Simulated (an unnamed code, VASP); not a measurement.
**One calculation of Na6Cd2Mo, two programs**

INCAR

```
PREC = Accurate ; ENCUT = 600
EDIFF = 1E-6 ; ISMEAR = 0
SIGMA = 0.1 ; LREAL = F
LASPH = T ; NELM = 80
ALGO = Fast ; ISIF = 3
LWAVE = F ; LCHARG = F
GGA = PE ; IBRION = 2
NSW = 90 ; EDIFFG = -0.04
```

KPOINTS

```
Automatic mesh
0
Gamma
  6 6 2
```

Contents of POSCAR:

```
Na6Cd2Mo
1.0
    4.9463702800      0.0000000000      0.0000000000
   -2.4731851400      4.2836823200      0.0000000000
    0.0000000000      0.0000000000     10.8495152200
Na Cd Mo
6 2 1
Direct
    0.3333333300      0.6666666700      0.7673967200
    0.6666666700      0.3333333300      0.7673967200
    0.6666666700      0.3333333300      0.2326032800
    0.3333333300      0.6666666700      0.2326032800
    0.3333333300      0.6666666700      0.5000000000
    0.6666666700      0.3333333300      0.5000000000
    0.3333333300      0.6666666700      0.0000000000
    0.6666666700      0.3333333300      0.0000000000
    0.0000000000      0.0000000000      0.0000000000
```

Input for the unnamed code:

```yaml
crystal:
  lattice:
    - [4.94637028, 0.0, 0.0]
    - [-2.47318514, 4.28368232, 0.0]
    - [0.0, 0.0, 10.84951522]
  atoms:
    - { symbol: Na, position: [0.33333333, 0.66666667, 0.76739672] }
    - { symbol: Na, position: [0.66666667, 0.33333333, 0.76739672] }
    - { symbol: Na, position: [0.66666667, 0.33333333, 0.23260328] }
    - { symbol: Na, position: [0.33333333, 0.66666667, 0.23260328] }
    - { symbol: Na, position: [0.33333333, 0.66666667, 0.5] }
    - { symbol: Na, position: [0.66666667, 0.33333333, 0.5] }
    - { symbol: Cd, position: [0.33333333, 0.66666667, 0.0] }
    - { symbol: Cd, position: [0.66666667, 0.33333333, 0.0] }
    - { symbol: Mo, position: [0.0, 0.0, 0.0] }
basis:
  ecutwfc: 420
kpoints:
  mp_grid: { grid: [6, 6, 2] }
hamiltonian:
  xc: pbe
scf:
  occupations: { method: gaussian, width: 0.1 }
  lower_state_search: "off"
output:
  forces: true
  stress: true
  eigenvalues: true
relax:
  adjacent_minimum: "off"
  f_tol: 0.04
  max_steps: 70
  cell: { stress_tol: 0.4 }
```

Alike in both runs: task relaxation of cell and atoms; functional PBE; k mesh 6 × 6 × 2; occupations gaussian, width 0.1 eV; no spin polarisation.

|  | VASP | unnamed code |
| --- | --- | --- |
| version | VASP 6.6.1 | unnamed code |
| potentials or method | VASP PAW PBE potentials, release 64 (Na_pv, Cd, Mo_sv), cutoff 600 eV | scalar-relativistic, plane waves, PAW |
| valence electrons in the cell | 80 | 108 |

|  | VASP | unnamed code | unnamed code less VASP |
| --- | --- | --- | --- |
| gap on the k mesh at the Fermi level, each at its own relaxed structure (eV) | none | none | - |
| relaxed volume (Å³/atom) | 32.03 | 31.50 | -0.535 |
| relaxed cell length with the largest relative difference (Å) | 12.771 | 12.667 | -0.1043 |

A gap of «none» marks a metal or a gap that the smearing closes. VASP's potentials hold 80 valence electrons a cell and the unnamed code's 108, so a difference there can come from the potentials and not from the codes.

Noted on VASP's run: the volume moved by over 15 %.

How long it took:

- unnamed code: 30 s of wall time on 1 thread of an AMD EPYC 9R45 (Zen 5), started by `dft run input.yaml --threads 1 --pin off --max-ram 2560MiB --backend cpu --events-out ev --progress --plain --runs-dir out`.

Each time is that of a single run on a host shared with other jobs, which can slow it. The unnamed code's time covers its whole relaxation, of 8 steps. The unnamed code was a development build.
